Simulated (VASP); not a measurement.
# MoS2 (P1) in VASP: single point with PBEsol

Aim: the single point of MoS2 with PBEsol.

Program: VASP 6.6.1. These are calculated values, not measurements. Logs are shortened: lines on timing, memory, paths and dates and some standing lists are left out, and cuts for length are marked.

### 1 The cell of the first run

The typed cell holds 3 atoms: a = 6.351 Å, b = 6.351 Å, c = 6.351 Å, α = 29.12°, β = 29.12°, γ = 29.12°.

### 2 Single point, PBEsol

INCAR reads:

```
SYSTEM = MoS2
PREC = Accurate ; ENCUT = 400
EDIFF = 1E-6 ; ISMEAR = -1
SIGMA = 0.02 ; LREAL = .FALSE.
LASPH = .TRUE. ; NELM = 120
ALGO = Normal ; ISIF = 2
LWAVE = .FALSE. ; LCHARG = .TRUE.
GGA = PS ; LELF = .TRUE.
LVHAR = .TRUE. ; NBANDS = 20
GGA_COMPAT = .FALSE.
```

KPOINTS reads:

```
regular mesh
0
G
  6 6 6
  0 0 0
```

POSCAR reads:

```
MoS2
1.0
    1.5965300421      0.9217570496      6.0772315024
   -1.5965300421      0.9217570496      6.0772315024
    0.0000000000     -1.8435140992      6.0772315024
Mo S
1 2
Direct
    0.0006988216     -0.0004568096     -0.0016316250
    0.2596926430      0.2446957439      0.2447301876
    0.7390177045      0.7855417273      0.7322262435
```

Potentials or basis: VASP PAW PBE potentials, release 64 (Mo_sv, S).

Run with:

```
cat potpaw_PBE.64/Mo_sv/POTCAR potpaw_PBE.64/S/POTCAR > POTCAR
mpirun -np 1 vasp_std > vasp.out
```

OUTCAR:

```text
SYSTEM = MoS2
   PREC = Accurate
   ENCUT = 400
   EDIFF = 1E-6
   ISMEAR = -1
   LREAL = .FALSE.
   LASPH = .TRUE.
   NELM = 120
   ISIF = 2
   GGA = PS

 ion  position               nearest neighbor table
   1  0.001  1.000  0.998-   2 2.37   3 2.38   3 2.39   2 2.40   2 2.40   3 2.49
   2  0.260  0.245  0.245-   1 2.37   1 2.40   1 2.40
   3  0.739  0.786  0.732-   1 2.38   1 2.39   1 2.49

  LATTYP: Found a trigonal (rhomboedric) cell.
 ALAT       =     6.3506918495
 COS(alpha) =     0.8736014461

  Lattice vectors:

 A1 = (   1.5965300421,   0.9217570496,   6.0772315024)
 A2 = (  -1.5965300421,   0.9217570496,   6.0772315024)
 A3 = (   0.0000000000,  -1.8435140992,   6.0772315024)

Analysis of symmetry for initial positions (statically):
=====================================================================
 Subroutine PRICEL returns:
 Original cell was already a primitive cell.

 Routine SETGRP: Setting up the symmetry group for a
 trigonal (rhombohedral) supercell.

 Subroutine GETGRP returns: Found  1 space group operations
 (whereof  1 operations were pure point group operations)
 out of a pool of 12 trial point group operations.

The static configuration has the point symmetry C_1 .

Analysis of symmetry for dynamics (positions and initial velocities):
=====================================================================
 Subroutine PRICEL returns:
 Original cell was already a primitive cell.

 Routine SETGRP: Setting up the symmetry group for a
 trigonal (rhombohedral) supercell.

 Subroutine GETGRP returns: Found  1 space group operations
 (whereof  1 operations were pure point group operations)
 out of a pool of 12 trial point group operations.

The dynamic configuration has the point symmetry C_1 .

 Subroutine INISYM returns: Found  1 space group operations
 (whereof  1 operations are pure point group operations),
 and found     1 'primitive' translations

----------------------------------------------------------------------------------------

                                     Primitive cell

  volume of cell :      53.6600

  direct lattice vectors                    reciprocal lattice vectors
     1.596530042  0.921757050  6.077231502     0.313179199  0.180814095  0.054849537
    -1.596530042  0.921757050  6.077231502    -0.313179199  0.180814095  0.054849537
     0.000000000 -1.843514099  6.077231502     0.000000000 -0.361628190  0.054849537

  length of vectors
     6.350691850  6.350691850  6.350691850     0.365764158  0.365764158  0.365764158

  position of ions in fractional coordinates (direct lattice)
     0.000698822  0.999543190  0.998368375
     0.259692643  0.244695744  0.244730188
     0.739017705  0.785541727  0.732226244

  ion indices of the primitive-cell ions
   primitive index   ion index
                 1           1
                 2           2
                 3           3

----------------------------------------------------------------------------------------

 KPOINTS: regular mesh

Automatic generation of k-mesh.
 Grid dimensions read from file:
 generate k-points for:    6    6    6

 Generating k-lattice:

  Cartesian coordinates                     Fractional coordinates (reciprocal lattice)
     0.052196533  0.030135682  0.009141589     0.166666667 -0.000000000 -0.000000000
    -0.052196533  0.030135682  0.009141589    -0.000000000  0.166666667 -0.000000000
     0.000000000 -0.060271365  0.009141589    -0.000000000 -0.000000000  0.166666667

  Length of vectors
     0.060960693  0.060960693  0.060960693

  Shift w.r.t. Gamma in fractional coordinates (k-lattice)
     0.000000000  0.000000000  0.000000000

 Subroutine IBZKPT returns following result:
 ===========================================

 Found    112 irreducible k-points:

 Following reciprocal coordinates:
            Coordinates               Weight
  0.000000  0.000000  0.000000      1.000000
  0.166667 -0.000000 -0.000000      2.000000
 -0.000000  0.166667 -0.000000      2.000000
 -0.000000 -0.000000  0.166667      2.000000
  0.333333  0.000000 -0.000000      2.000000
  0.000000  0.333333 -0.000000      2.000000
[... 16 lines left out ...]
 -0.166667  0.500000 -0.000000      2.000000
  0.166667 -0.000000  0.500000      2.000000
 [... further k-points ...]
   k-points           NKPTS =    112   k-points in BZ     NKDIM =    112   number of bands    NBANDS=     20
   number of dos      NEDOS =    301   number of ions     NIONS =      3
   total plane-waves  NPLWV =  74088
   dimension x,y,z NGX =    42 NGY =   42 NGZ =   42
   dimension x,y,z NGXF=    84 NGYF=   84 NGZF=   84
   ions per type =               1   2
   NGX,Y,Z   is equivalent  to a cutoff of  10.99, 10.99, 10.99 a.u.
   NGXF,Y,Z  is equivalent  to a cutoff of  21.99, 21.99, 21.99 a.u.
 SYSTEM =  MoS2
   PREC   = accura    normal or accurate (medium, high low for compatibility)
   ISTART =      0    job   : 0-new  1-cont  2-samecut
   ICHARG =      2    charge: 1-file 2-atom 10-const
   ISPIN  =      1    spin polarized calculation?
   LNONCOLLINEAR =      F non collinear calculations
   LSORBIT =      F    spin-orbit coupling
   LASPH  =      T    aspherical Exc in radial PAW
   ENCUT  =  400.0 eV  29.40 Ry    5.42 a.u.  10.36 10.36 10.36*2*pi/ulx,y,z
   NELM   =    120;   NELMIN=  2; NELMDL= -5     # of ELM steps
   EDIFF  = 0.1E-05   stopping-criterion for ELM
   LREAL  =      F    real-space projection
   EDIFFG = 0.1E-04   stopping-criterion for IOM
   NSW    =      0    number of steps for IOM
   IBRION =     -1    ionic relax: 0-MD 1-quasi-New 2-CG
   NFREE  =      0    steps in history (QN), initial steepest desc. (CG)
   ISIF   =      2    stress and relaxation
   ISYM   =      2    0-nonsym 1-usesym 2-fastsym
   POTIM  = 0.5000    time-step for ionic-motion
   TEBEG  =    0.0;   TEEND  =   0.0 temperature during run
   PSTRESS=    0.0 pullay stress
   NELECT =      26.0000    total number of electrons
   NUPDOWN=      -1.0000    fix difference up-down
   EMIN   =  10.00;   EMAX   =-10.00  energy-range for DOS
   EFERMI =   0.00;   METHOD = LEGACY
   ISMEAR =    -1;   SIGMA  =   0.02  broadening in eV -4-tet -1-fermi 0-gaus
   EFERMI_NEDOS =   21; number of points for ismear=-14 and -15
   IALGO  =     38    algorithm
   IMIX   =      4    mixing-type and parameters
     AMIX     =   0.40;   BMIX     =  1.00
     AMIX_MAG =   1.60;   BMIX_MAG =  1.00
  volume/ion in A,a.u.               =      17.89       120.71
  Fermi-wavevector in a.u.,A,eV,Ry     =   1.285827  2.429860 22.495194  1.653350
  Thomas-Fermi vector in A             =   2.417938
   LORBIT       =      0    0 simple, 1 ext, 2 COOP (PROOUT), +10 PAW based schemes
   GGA     = PS    functional components
   LHFCALC =     F    Hartree Fock is set to
   AEXX    =    0.0000 exact exchange contribution
   IVDW    =     0    specifies the selected vdW correction
   LEPSILON=     F    determine dielectric tensor
   LRPA    =     F    only Hartree local field effects (RPA)
 non-spin polarized calculation
  energy-cutoff  :      400.00
  volume of cell :       53.66
 maximum number of plane-waves:       985
 NGX is ok and might be reduce to    42

 number of electron      26.0000000 magnetization

 Free energy of the ion-electron system (eV)
  ---------------------------------------------------
  ext. energy  EPLUGINS =         0.00000000
  ---------------------------------------------------
  free energy    TOTEN  =       -22.60000004 eV

  energy without entropy =      -22.59881547  energy(sigma->0) =      -22.59940775

 E-fermi :   7.4591     XC(G=0): -10.9956

 val. band max:        7.4589317077   @ k =   0.3333  -0.3333   0.5000
 cond. band min:       7.4842845538   @ k =  -0.3333   0.5000   0.3333
 fundamental gap:      0.0253528461
 Fermi energy:         7.4591046109

 k-point     1 :       0.0000    0.0000    0.0000
  band No.  band energies     occupation
      1     -54.1085      2.00000
      2     -28.2036      2.00000
      3     -28.1533      2.00000
      4     -28.1152      2.00000
      5      -7.4640      2.00000
      6      -5.8190      2.00000
[... 12 lines left out ...]
     19      14.1095      0.00000
     20      17.1085      0.00000

 k-point     2 :       0.1667   -0.0000   -0.0000
  band No.  band energies     occupation
      1     -54.0993      2.00000
      2     -28.2430      2.00000
      3     -28.1848      2.00000
      4     -28.1416      2.00000
      5      -7.0269      2.00000
      6      -5.7551      2.00000
[... 12 lines left out ...]
     19      15.2680      0.00000
     20      16.5855      0.00000

 k-point     3 :      -0.0000    0.1667   -0.0000
  band No.  band energies     occupation
      1     -54.0994      2.00000
      2     -28.2121      2.00000
      3     -28.1816      2.00000
      4     -28.1744      2.00000
      5      -7.0445      2.00000
      6      -5.7246      2.00000
[... 12 lines left out ...]
     19      15.1682      0.00000
     20      16.5782      0.00000

 k-point     4 :      -0.0000   -0.0000    0.1667
  band No.  band energies     occupation
      1     -54.0993      2.00000
      2     -28.2399      2.00000
      3     -28.1851      2.00000
      4     -28.1442      2.00000
      5      -7.0292      2.00000
      6      -5.7510      2.00000
[... 12 lines left out ...]
     19      15.2573      0.00000
     20      16.5890      0.00000

 k-point     5 :       0.3333    0.0000   -0.0000
  band No.  band energies     occupation
      1     -54.0808      2.00000
      2     -28.4269      2.00000
      3     -28.1873      2.00000
      4     -28.1455      2.00000
      5      -6.0862      2.00000
      6      -5.4797      2.00000
[... 12 lines left out ...]
     19      14.9999      0.00000
     20      16.3062      0.00000

 k-point     6 :       0.0000    0.3333   -0.0000
  band No.  band energies     occupation
      1     -54.0811      2.00000
      2     -28.3918      2.00000
      3     -28.2170      2.00000
      4     -28.1472      2.00000
      5      -6.1593      2.00000
      6      -5.3687      2.00000
[... 12 lines left out ...]
     19      14.8521      0.00000
     20      16.2587      0.00000

 k-point     7 :      -0.0000   -0.0000    0.3333
  band No.  band energies     occupation
      1     -54.0808      2.00000
      2     -28.4227      2.00000
      3     -28.1907      2.00000
      4     -28.1456      2.00000
      5      -6.0961      2.00000
      6      -5.4645      2.00000
[... 12 lines left out ...]
     19      14.9908      0.00000
     20      16.3060      0.00000
[... 277 lines left out ...]
 k-point    20 :       0.5000    0.1667   -0.0000
  band No.  band energies     occupation
      1     -54.0715      2.00000
      2     -28.4754      2.00000
      3     -28.2515      2.00000
      4     -28.1271      2.00000
      5      -5.6680      2.00000
      6      -5.1270      2.00000
[... 12 lines left out ...]
     19      15.0950      0.00000
     20      16.1280      0.00000

 k-point    21 :       0.5000   -0.0000   -0.1667
  band No.  band energies     occupation
      1     -54.0716      2.00000
      2     -28.4642      2.00000
      3     -28.2616      2.00000
      4     -28.1274      2.00000
      5      -5.6505      2.00000
      6      -5.1373      2.00000
[... 12 lines left out ...]
     19      15.0966      0.00000
     20      15.9480      0.00000

 k-point    22 :      -0.0000    0.5000    0.1667
  band No.  band energies     occupation
      1     -54.0718      2.00000
      2     -28.4367      2.00000
      3     -28.2856      2.00000
      4     -28.1285      2.00000
      5      -5.6848      2.00000
      6      -5.0821      2.00000
[... 12 lines left out ...]
     19      15.4015      0.00000
     20      16.0903      0.00000

 k-point    23 :      -0.1667    0.5000   -0.0000
  band No.  band energies     occupation
      1     -54.0718      2.00000
      2     -28.4342      2.00000
      3     -28.2879      2.00000
      4     -28.1285      2.00000
      5      -5.6820      2.00000
      6      -5.0834      2.00000
[... 12 lines left out ...]
     19      15.4060      0.00000
     20      16.0556      0.00000

 k-point    24 :       0.1667   -0.0000    0.5000
  band No.  band energies     occupation
      1     -54.0717      2.00000
      2     -28.4589      2.00000
      3     -28.2661      2.00000
      4     -28.1275      2.00000
      5      -5.6515      2.00000
      6      -5.1318      2.00000
[... 12 lines left out ...]
     19      15.1349      0.00000
     20      15.9332      0.00000

 [... further k-points ...]

------------------------ aborting loop because EDIFF is reached ----------------------------------------

  FORCE on cell =-STRESS in cart. coord.  units (eV):
  Direction    XX          YY          ZZ          XY          YZ          ZX
  --------------------------------------------------------------------------------------
  -------------------------------------------------------------------------------------
  Total       -0.7917465     -0.4244788      0.7491845      0.4857057     -0.4698727      1.1972035
  in kB      -23.6399264    -12.6740665     22.3691138     14.5021759    -14.0294353     35.7460436
  external PRESSURE =      -4.6482930 kB  Pullay stress =       0.0000000 kB

 VOLUME and BASIS-vectors are now :
 -----------------------------------------------------------------------------
  energy-cutoff  :      400.00
  volume of cell :       53.66
      direct lattice vectors                 reciprocal lattice vectors
     1.596530042  0.921757050  6.077231502     0.313179199  0.180814095  0.054849537
    -1.596530042  0.921757050  6.077231502    -0.313179199  0.180814095  0.054849537
     0.000000000 -1.843514099  6.077231502     0.000000000 -0.361628190  0.054849537

 POSITION                                       TOTAL-FORCE (eV/Angst)
 -----------------------------------------------------------------------------------
     -1.59469     -0.91853     12.14602        -0.137003      0.241310      0.544613
      0.02394      0.01376      4.55257        -0.330905      0.035862     -0.597315
     -0.07428      0.05540     13.71501         0.467909     -0.277172      0.052702
 -----------------------------------------------------------------------------------
    total drift:                               -0.000035      0.000009     -0.000205

  FREE ENERGIE OF THE ION-ELECTRON SYSTEM (eV)
  ---------------------------------------------------
  free  energy   TOTEN  =       -22.6000000376 eV

  energy  without entropy=      -22.5988154677  energy(sigma->0) =      -22.59940775
```

Wall time 4.1 min (1 thread of Intel Xeon 8481C, shared host); peak memory 0.29 GiB.

Results:

- Free energy: -22.6000 eV
- Pressure: -0.5 GPa
- Largest force: 0.684 eV/Å
- Band gap on the k mesh: zero (bands 13 and 14 overlap by 0.70 eV)

Forces on the atoms (eV/Å):
```
Mo  -0.137  0.241  0.545
S   -0.331  0.036 -0.597
S    0.468 -0.277  0.053
```

Stress tensor (GPa, compression positive):
```
-2.36  1.45  3.57
 1.45 -1.27 -1.40
 3.57 -1.40  2.24
```

Levels at points of the mesh, in eV from the Fermi level:
```tsv
k point	band 10	band 11	band 12	band 13	band 14	band 15	band 16	band 17
(0.00, 0.00, 0.00)	-1.53	-1.08	-1.00	-0.83	-0.05	-0.03	3.27	3.53
(0.50, 0.00, 0.00)	-4.05	-2.79	-1.86	-1.34	1.12	2.02	3.34	4.22
(0.00, 0.50, 0.00)	-4.23	-2.53	-1.71	-1.40	1.14	2.04	3.47	4.02
(0.00, 0.00, 0.50)	-4.08	-2.77	-1.80	-1.38	1.13	2.03	3.37	4.21
(0.50, 0.50, 0.00)	-4.00	-2.74	-2.13	-1.63	1.13	1.81	3.84	4.82
(0.50, 0.00, 0.50)	-4.15	-2.68	-1.98	-1.66	1.14	1.79	3.99	4.48
(0.00, 0.50, 0.50)	-3.97	-2.72	-2.22	-1.61	1.12	1.81	3.79	4.81
(0.50, 0.50, 0.50)	-3.72	-0.99	-0.83	-0.20	-0.16	0.14	3.36	3.71
```

Caveat: the k points lie up to 0.38 Å⁻¹ apart, too coarse for converged energies and pressures of a metal; the atoms stand as in a frame of molecular dynamics; the PAW data sets were made with another functional, which shifts forces and pressure a little.

The gap in the log of VASP goes by the Fermi energy; the results here count the filled bands.